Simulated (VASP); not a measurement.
Co2B2H: single point with r2SCAN

Co2B2H:

```
CELL_PARAMETERS angstrom
0.00000 3.15249 0.00000
3.15249 0.00000 0.00000
1.57624 1.57624 -4.28497
ATOMIC_POSITIONS crystal
B 0.37500 0.37500 0.25000
B 0.62500 0.62500 0.75000
Co 0.75000 0.25000 0.50000
Co 0.25000 0.75000 0.50000
H 0.00000 0.00000 0.00000
```

```json
{
 "Program": "VASP 6.6.1",
 "Task": "single point",
 "Functional": "r2SCAN",
 "Potentials or basis": "VASP PAW PBE potentials, release 64 (B, Co, H)",
 "Cutoff": "520 eV",
 "k mesh": "11 × 11 × 11",
 "Occupations": "fermi-dirac, width 0.0817 eV",
 "Spin": "no spin polarisation"
}
```

```
Pressure               : 21.4 GPa
Largest force          : 2.869 eV/Å
Band gap on the k mesh : zero (an odd number of electrons rules out a gap without spin polarisation)
```

Forces in eV/Å, atoms in the order of the input:
```
B    0.000  0.000  2.869
B    0.000  0.000 -2.869
Co   0.000  0.000  0.000
Co   0.000  0.000  0.000
H    0.000  0.000  0.000
```

Stress tensor (GPa, compression positive):
```
 39.94   0.00   0.00
  0.00  39.94   0.00
  0.00   0.00 -15.55
```

Levels at points of the mesh, in eV from the Fermi level:
| k point | band 10 | band 11 | band 12 | band 13 | band 14 | band 15 | band 16 | band 17 |
| --- | --- | --- | --- | --- | --- | --- | --- | --- |
| (0.00, 0.00, 0.00) | -0.45 | 0.25 | 0.27 | 1.55 | 1.63 | 2.72 | 2.72 | 6.07 |

Run time: 5.5 min on 1 thread of AMD EPYC 7R13 Processor (Zen 3) (shared host), peak memory 0.21 GiB.

Caveat: the stress differs along the axes, from -16 to 40 GPa; the PAW data sets were made with another functional, which shifts forces and pressure a little; the run has no spin polarisation. Spin polarisation is off, so any magnetic state and its effect on volume and gap are missing.
